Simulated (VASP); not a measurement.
# ZnSn30O64 (a cell with a defect) in VASP: single point with PBE

Aim: the single point of ZnSn30O64 (a cell with a defect) with PBE.

Program: VASP 6.6.1. These are calculated values, not measurements. Logs are shortened: lines on timing, memory, paths and dates and some standing lists are left out, and cuts for length are marked.

**1. The cell of the first run**

The cell holds a defect, 95 atoms: a = 11.626 Å, b = 11.626 Å, c = 13.654 Å, α = 54.04°, β = 54.04°, γ = 71.92°.

**2. Single point, PBE**

The input, INCAR:

```
SYSTEM = ZnSn30O64
PREC = Accurate ; ENCUT = 520
EDIFF = 1E-6 ; ISMEAR = -1
SIGMA = 0.01 ; LREAL = Auto
LASPH = .TRUE. ; NELM = 120
ALGO = Normal ; ISIF = 2
LWAVE = .FALSE. ; LCHARG = .TRUE.
GGA = PE ; LELF = .TRUE.
LVHAR = .TRUE. ; NELECT = 820.0
NBANDS = 461 ; GGA_COMPAT = .FALSE.
```

The input, KPOINTS:

```
Automatic mesh
0
G
  1 1 1
  0 0 0
```

The input, POSCAR:

```
ZnSn30O64
1.0
    0.0000000000      9.6549200600      6.4759066800
    9.6549200600      0.0000000000      6.4759066800
    9.6549200600      9.6549200600      0.0000000000
Sn O Zn
30 64 1
Direct
    0.1274899924      0.1277380524      0.1190881238
    0.3760997456      0.3763107261      0.3706638687
    0.0057980638      0.0060413594     -0.0056185698
    0.2499324477      0.2501848579      0.2477638533
    0.1271990066      0.1274502775      0.6268575733
    0.3754128078      0.3757193873      0.8657495141
    0.0011830701      0.0014400375      0.4989999423
    0.1227103676      0.6264234973      0.1261321899
    0.3788023843      0.8720386794      0.3747920479
   -0.0006609540      0.4998963753      0.0003607961
    0.2496344303      0.7495529144      0.2515827698
    0.1229814221      0.6266865765      0.6268080070
    0.3698383467      0.8784006103      0.8756163981
   -0.0000174300      0.4997814260      0.5010681865
    0.2494365672      0.7499663458      0.7499758505
    0.6261768420      0.1229633540      0.1261229134
    0.8717639576      0.3790573406      0.3747852552
    0.4996232061     -0.0003817624      0.0003441650
    0.7493275436      0.2498661322      0.2515726130
    0.6263905157      0.1232246718      0.6267701449
    0.8781478583      0.3701012904      0.8756219187
    0.4995660680      0.0001898982      0.5010569242
    0.7496763194      0.2497242773      0.7499644762
    0.6212719076      0.6215231785      0.1338475501
    0.8748312305      0.8750564007      0.3761677343
    0.4992689952      0.4995190232     -0.0016122596
    0.7443228529      0.7445857241      0.2563442618
    0.6224044885      0.6226478877      0.6255591327
    0.8742740007      0.8745535473      0.8748452976
    0.7473716755      0.7476316466      0.7533414231
    0.0279434131      0.2227805519      0.3729664832
    0.2769293493      0.4715703187      0.1266053227
    0.2225236655      0.0281907256      0.3728608601
    0.4713138315      0.2771812040      0.1265218796
   -0.0005538914     -0.0003953194      0.1556492200
    0.2488013108      0.2489164852      0.4020599041
    0.0011652260      0.0014844415      0.3453520915
    0.2516284242      0.2519748797      0.0938174189
    0.0235345773      0.2216568806      0.8752791825
    0.2649399061      0.4813410764      0.6410125974
    0.2214175253      0.0238233465      0.8751022734
    0.4811700029      0.2654232140      0.6402279924
    0.0014390086      0.0016399425      0.6521924001
    0.2495713679      0.2496533986      0.9026199430
   -0.0011989886     -0.0008492188      0.8461968705
    0.2544053907      0.2548599776      0.5881761066
    0.0274830060      0.7222044494      0.3756943353
    0.2781397938      0.9708609099      0.1248618858
    0.2195848618      0.5299138941      0.3740743259
    0.4703292915      0.7786548894      0.1278546359
    0.0066053061      0.4967305449      0.1507341634
    0.2439881104      0.7555815746      0.4036459416
    0.0056141382      0.4966917412      0.3472651170
    0.2515229709      0.7460964081      0.0990922573
    0.0271403566      0.7222078412      0.8761369306
    0.2780496095      0.9718578397      0.6282669571
    0.2192406746      0.5299900108      0.8742875923
    0.4703810276      0.7797141946      0.6248551768
   -0.0052363432      0.5044299171      0.6533909587
    0.2515917897      0.7443160142      0.9046652203
   -0.0125542851      0.5069088455      0.8510933874
    0.2414991481      0.7622182186      0.5962108433
    0.5296753893      0.2198062261      0.3742314215
    0.7783753100      0.4705602290      0.1280013297
    0.7219806059      0.0277133351      0.3755891238
    0.9706439737      0.2784076881      0.1247258413
    0.4965470530      0.0067837022      0.1507332933
    0.7555495125      0.2440814766      0.4035910014
    0.4963651012      0.0059724340      0.3472518267
    0.7457416846      0.2518463473      0.0991108827
    0.5297081555      0.2195154266      0.8743096837
    0.7795012300      0.4706586936      0.6249233448
    0.7219334742      0.0274229078      0.8760528275
    0.9715707673      0.2782742969      0.6281773305
    0.5043042772     -0.0051940893      0.6534060850
    0.7441288511      0.2517804970      0.9046598392
    0.5065101319     -0.0120860832      0.8510353391
    0.7617626999      0.2418697366      0.5962248255
    0.5316668976      0.7356856764      0.3645191864
    0.7800090772      0.9717723428      0.1248353902
    0.7354205549      0.5319312471      0.3643802652
    0.9715188602      0.7802661115      0.1247686217
    0.5013236774      0.5014245586      0.1468918398
    0.7505961730      0.7507605451      0.4052689124
    0.4953999837      0.4958209090      0.3456848673
    0.7506348759      0.7509789491      0.0944815984
    0.5262590322      0.7223713758      0.8735567007
    0.7793128515      0.9696437904      0.6260120933
    0.7221279360      0.5265242450      0.8734365953
    0.9693807799      0.7795706117      0.6259194302
    0.5017830895      0.5018783777      0.6540909033
    0.7470052574      0.7472171701      0.9070488311
    0.4976897067      0.4980241476      0.8498254378
    0.7483156490      0.7486307215      0.5986131624
    0.2841104913      0.2844738293      0.7043955700
```

Potentials or basis: VASP PAW PBE potentials, release 64 (Sn_d, O, Zn).

The run is started by

```
cat potpaw_PBE.64/Sn_d/POTCAR potpaw_PBE.64/O/POTCAR potpaw_PBE.64/Zn/POTCAR > POTCAR
mpirun -np 1 vasp_gam > vasp.out
```

OUTCAR:

```text
SYSTEM = ZnSn30O64
   PREC = Accurate
   ENCUT = 520
   EDIFF = 1E-6
   ISMEAR = -1
   LREAL = Auto
   LASPH = .TRUE.
   NELM = 120
   ISIF = 2
   GGA = PE
   NELECT = 820.0

 ion  position               nearest neighbor table
   1  0.127  0.128  0.119-  44 2.04  35 2.08  66 2.10  48 2.10  38 2.10  37 2.13   6 3.21  25 3.27
                             3 3.72
   2  0.376  0.376  0.371-  85 2.01  46 2.05  36 2.11  83 2.11  63 2.12  49 2.12  24 3.18   5 3.23
                            26 3.76
   3  0.006  0.006  0.994-  39 2.03  41 2.03  35 2.12  45 2.12  82 2.13  80 2.13  27 3.39  13 3.69
                            21 3.69   5 3.71   1 3.72
   4  0.250  0.250  0.248-  38 2.08  34 2.09  32 2.09  36 2.09  31 2.09  33 2.09   7 3.22  26 3.23
[... 102 lines left out ...]
  80  0.780  0.972  0.125-  16 2.08   3 2.13  27 2.15
  81  0.735  0.532  0.364-  17 1.98  27 2.00
  82  0.972  0.780  0.125-   8 2.08   3 2.13  27 2.15
  83  0.501  0.501  0.147-  26 2.05   2 2.11  24 2.13
  84  0.751  0.751  0.405-  25 2.07  28 2.08  27 2.12
  85  0.495  0.496  0.346-  24 2.01   2 2.01
  86  0.751  0.751  0.094-  29 2.07  24 2.08  27 2.12
  87  0.526  0.722  0.874-  30 2.08  26 2.10  13 2.13
  88  0.779  0.970  0.626-  20 2.09   7 2.09  30 2.09
  89  0.722  0.527  0.873-  30 2.08  26 2.10  21 2.13
  90  0.969  0.780  0.626-  12 2.09   7 2.09  30 2.09
  91  0.502  0.502  0.654-  28 2.01   6 2.01
  92  0.747  0.747  0.907-  30 2.09  29 2.10  24 2.13
  93  0.498  0.498  0.850-  26 2.05  28 2.11   6 2.15
  94  0.748  0.749  0.599-  25 2.10  30 2.10  28 2.12
  95  0.284  0.284  0.704-  40 1.90  42 1.90  46 2.03  44 2.28  39 2.49  41 2.50

  LATTYP: Found a body centered tetragonal cell.
 ALAT       =    13.6541188925
 C/A-ratio  =     0.9485645659

  Lattice vectors:

 A1 = (   0.0000000000,  -9.6549200600,  -6.4759066800)
 A2 = (   0.0000000000,   9.6549200600,  -6.4759066800)
 A3 = (   9.6549200600,   0.0000000000,   6.4759066800)

Analysis of symmetry for initial positions (statically):
=====================================================================
 Subroutine PRICEL returns:
 Original cell was already a primitive cell.

 Routine SETGRP: Setting up the symmetry group for a
 body centered tetragonal supercell.

 Subroutine GETGRP returns: Found  1 space group operations
 (whereof  1 operations were pure point group operations)
 out of a pool of 16 trial point group operations.

The static configuration has the point symmetry C_1 .

Analysis of symmetry for dynamics (positions and initial velocities):
=====================================================================
 Subroutine PRICEL returns:
 Original cell was already a primitive cell.

 Routine SETGRP: Setting up the symmetry group for a
 body centered tetragonal supercell.

 Subroutine GETGRP returns: Found  1 space group operations
 (whereof  1 operations were pure point group operations)
 out of a pool of 16 trial point group operations.

The dynamic configuration has the point symmetry C_1 .

 Subroutine INISYM returns: Found  1 space group operations
 (whereof  1 operations are pure point group operations),
 and found     1 'primitive' translations

----------------------------------------------------------------------------------------

                                     Primitive cell

  volume of cell :    1207.3354
[... 234 lines left out ...]
   number of dos      NEDOS =    301   number of ions     NIONS =     95
   total plane-waves  NPLWV = 874800
   dimension x,y,z NGX =    90 NGY =   90 NGZ =  108
   dimension x,y,z NGXF=   180 NGYF=  180 NGZF=  216
   ions per type =              30  64   1
   NGX,Y,Z   is equivalent  to a cutoff of  12.87, 12.87, 13.15 a.u.
   NGXF,Y,Z  is equivalent  to a cutoff of  25.74, 25.74, 26.30 a.u.
 SYSTEM =  ZnSn30O64
   PREC   = accura    normal or accurate (medium, high low for compatibility)
   ISTART =      0    job   : 0-new  1-cont  2-samecut
   ICHARG =      2    charge: 1-file 2-atom 10-const
   ISPIN  =      1    spin polarized calculation?
   LNONCOLLINEAR =      F non collinear calculations
   LSORBIT =      F    spin-orbit coupling
   LASPH  =      T    aspherical Exc in radial PAW
   ENCUT  =  520.0 eV  38.22 Ry    6.18 a.u.  21.62 21.62 25.39*2*pi/ulx,y,z
   NELM   =    120;   NELMIN=  2; NELMDL= -5     # of ELM steps
   EDIFF  = 0.1E-05   stopping-criterion for ELM
   LREAL  =      T    real-space projection
   EDIFFG = 0.1E-04   stopping-criterion for IOM
   NSW    =      0    number of steps for IOM
   IBRION =     -1    ionic relax: 0-MD 1-quasi-New 2-CG
   NFREE  =      0    steps in history (QN), initial steepest desc. (CG)
   ISIF   =      2    stress and relaxation
   ISYM   =      2    0-nonsym 1-usesym 2-fastsym
   POTIM  = 0.5000    time-step for ionic-motion
   TEBEG  =    0.0;   TEEND  =   0.0 temperature during run
   PSTRESS=    0.0 pullay stress
   NELECT =     820.0000    total number of electrons
   NUPDOWN=      -1.0000    fix difference up-down
   EMIN   =  10.00;   EMAX   =-10.00  energy-range for DOS
   EFERMI =   0.00;   METHOD = LEGACY
   ISMEAR =    -1;   SIGMA  =   0.01  broadening in eV -4-tet -1-fermi 0-gaus
   EFERMI_NEDOS =   21; number of points for ismear=-14 and -15
   IALGO  =     38    algorithm
   IMIX   =      4    mixing-type and parameters
     AMIX     =   0.40;   BMIX     =  1.00
     AMIX_MAG =   1.60;   BMIX_MAG =  1.00
  volume/ion in A,a.u.               =      12.71        85.76
  Fermi-wavevector in a.u.,A,eV,Ry     =   1.439031  2.719374 28.175082  2.070810
  Thomas-Fermi vector in A             =   2.557932
   LORBIT       =      0    0 simple, 1 ext, 2 COOP (PROOUT), +10 PAW based schemes
   GGA     = PE    functional components
   LHFCALC =     F    Hartree Fock is set to
   AEXX    =    0.0000 exact exchange contribution
   IVDW    =     0    specifies the selected vdW correction
   LEPSILON=     F    determine dielectric tensor
   LRPA    =     F    only Hartree local field effects (RPA)
 non-spin polarized calculation
  energy-cutoff  :      520.00
  volume of cell :     1207.34
 maximum number of plane-waves:     16247
 NGX is ok and might be reduce to    90
   NGX = 43   NGY = 43   NGZ = 51

 number of electron     819.9999967 magnetization

 Free energy of the ion-electron system (eV)
  ---------------------------------------------------
  ext. energy  EPLUGINS =         0.00000000
  ---------------------------------------------------
  free energy    TOTEN  =      -551.85151608 eV

  energy without entropy =     -551.82546424  energy(sigma->0) =     -551.83849016

 E-fermi :   5.3320     XC(G=0): -10.8858

 val. band max:        5.3224595204   @ k =   0.0000   0.0000   0.0000
 cond. band min:       5.3405407239   @ k =   0.0000   0.0000   0.0000
 fundamental gap:      0.0180812035
 Fermi energy:         5.3320113379

 k-point     1 :       0.0000    0.0000    0.0000
  band No.  band energies     occupation
      1     -16.1562      2.00000
      2     -16.1176      2.00000
      3     -16.0372      2.00000
      4     -16.0298      2.00000
      5     -16.0133      2.00000
      6     -15.9936      2.00000
[... 414 lines left out ...]
    421       9.1524      0.00000
    422       9.1959      0.00000
 [bands above 422 left out]

------------------------ aborting loop because EDIFF is reached ----------------------------------------

  FORCE on cell =-STRESS in cart. coord.  units (eV):
  Direction    XX          YY          ZZ          XY          YZ          ZX
  --------------------------------------------------------------------------------------
  -------------------------------------------------------------------------------------
  Total       58.0737082     58.1296879     50.4837253     -0.6811859      0.4155038      0.4096978
  in kB       77.0658900     77.1401771     66.9937110     -0.9039581      0.5513885      0.5436837
  external PRESSURE =      73.7332594 kB  Pullay stress =       0.0000000 kB

 VOLUME and BASIS-vectors are now :
 -----------------------------------------------------------------------------
  energy-cutoff  :      520.00
  volume of cell :     1207.34
      direct lattice vectors                 reciprocal lattice vectors
     0.000000000  9.654920060  6.475906680    -0.051787068  0.051787068  0.077209266
     9.654920060  0.000000000  6.475906680     0.051787068 -0.051787068  0.077209266
     9.654920060  9.654920060  0.000000000     0.051787068  0.051787068 -0.077209266

 POSITION                                       TOTAL-FORCE (eV/Angst)
 -----------------------------------------------------------------------------------
      2.38309      2.38069      1.65283        -0.014533     -0.016722     -0.001694
      7.21198      7.20994      4.87254         0.084279      0.086864     -0.014706
      9.65900      9.65665      0.07667        -0.013676     -0.013386      0.013595
      4.80766      4.80522      3.23871         0.007293      0.009089      0.017749
      7.28278      7.28036      1.64908        -0.009144     -0.008117      0.007070
     11.98628     11.98332      4.86426         0.020474      0.023329      0.007553
[... 87 lines left out ...]
     13.00753     13.00449      9.69409         0.011505      0.009790      0.000077
      9.54746      9.54395      3.68210         0.265453      0.269570     -0.796040
 -----------------------------------------------------------------------------------
    total drift:                               -0.019947     -0.022661     -0.030434

  FREE ENERGIE OF THE ION-ELECTRON SYSTEM (eV)
  ---------------------------------------------------
  free  energy   TOTEN  =      -551.8515160801 eV

  energy  without entropy=     -551.8254642373  energy(sigma->0) =     -551.83849016
```

It took 34 min on 1 thread of Intel Xeon 6975P-C (Granite Rapids), shared host; peak memory 1.7 GiB.

What came out:

| Item | Value |
| --- | --- |
| Free energy | -551.8515 eV |
| Largest force | 0.881 eV/Å |

Forces on the atoms (eV/Å):
```
Sn  -0.015 -0.017 -0.002
Sn   0.084  0.087 -0.015
Sn  -0.014 -0.013  0.014
Sn   0.007  0.009  0.018
Sn  -0.009 -0.008  0.007
Sn   0.020  0.023  0.008
Sn  -0.007 -0.008  0.000
Sn  -0.008  0.002  0.001
Sn   0.017 -0.025 -0.012
Sn  -0.005  0.001  0.006
Sn   0.002  0.005  0.013
Sn  -0.012 -0.007  0.003
Sn  -0.011  0.012  0.021
Sn  -0.006 -0.003  0.007
Sn  -0.008  0.002  0.002
Sn   0.002 -0.011  0.000
Sn  -0.025  0.013 -0.011
Sn   0.001 -0.005  0.009
Sn   0.008  0.004  0.010
Sn  -0.003 -0.020  0.007
Sn   0.012 -0.012  0.019
Sn  -0.001 -0.003  0.007
Sn  -0.002 -0.004  0.002
Sn  -0.021 -0.022  0.041
Sn  -0.013 -0.012  0.008
Sn   0.013  0.017 -0.011
Sn  -0.010 -0.015 -0.001
Sn  -0.009 -0.011  0.033
Sn   0.005  0.005  0.017
Sn  -0.010 -0.010  0.007
O    0.026 -0.012  0.008
O    0.000 -0.030  0.006
O   -0.011  0.026  0.008
O   -0.031  0.003  0.006
O   -0.017 -0.016 -0.001
O   -0.001 -0.002  0.035
O    0.006  0.007  0.010
O    0.006  0.007  0.012
O   -0.030  0.037  0.096
O   -0.150 -0.024 -0.018
O    0.036 -0.029  0.095
O   -0.022 -0.146 -0.021
O   -0.016 -0.015  0.005
O   -0.056 -0.056  0.022
O    0.008  0.009  0.004
O    0.051  0.051 -0.065
O    0.011 -0.021  0.006
O    0.021 -0.023  0.002
O   -0.008  0.028  0.010
O   -0.022 -0.004  0.016
O   -0.019 -0.006  0.005
O    0.003 -0.028  0.015
O    0.001  0.018  0.011
O    0.011 -0.001  0.011
O    0.009 -0.018  0.007
O   -0.009 -0.023 -0.007
O   -0.020  0.021  0.013
O   -0.020  0.026  0.009
O    0.006 -0.031  0.002
O    0.005 -0.017  0.019
O   -0.002  0.013  0.021
O   -0.008  0.018 -0.003
O    0.025 -0.010  0.010
O   -0.006 -0.022  0.017
O   -0.020  0.010  0.006
O   -0.021  0.020  0.000
O   -0.005 -0.020  0.006
O   -0.027  0.001  0.014
O    0.017  0.001  0.011
O   -0.003  0.009  0.014
O    0.023 -0.021  0.012
O    0.024 -0.021  0.007
O   -0.019  0.010  0.007
O   -0.022 -0.009 -0.008
O   -0.030  0.005  0.001
O   -0.017  0.005  0.020
O    0.010 -0.001  0.019
O    0.017 -0.008 -0.004
O   -0.002  0.021 -0.008
O   -0.012  0.006  0.015
O    0.021 -0.002 -0.009
O    0.007 -0.009  0.014
O    0.006  0.005 -0.029
O   -0.018 -0.018  0.018
O    0.076  0.076  0.075
O    0.009  0.009  0.018
O    0.030 -0.013  0.005
O    0.022 -0.026  0.002
O   -0.013  0.030  0.005
O   -0.025  0.022  0.004
O   -0.061 -0.061 -0.008
O   -0.016 -0.016  0.004
O    0.015  0.017  0.009
O    0.012  0.010  0.000
Zn   0.265  0.270 -0.796
```

Caveat: the k points lie up to 0.67 Å⁻¹ apart; the cell carries a net charge on a neutralising background, which shifts energy and pressure; the cell is charged against a uniform background, so pressure and absolute levels hang on convention; spin-orbit coupling is left out, which moves the levels of the heavy elements.
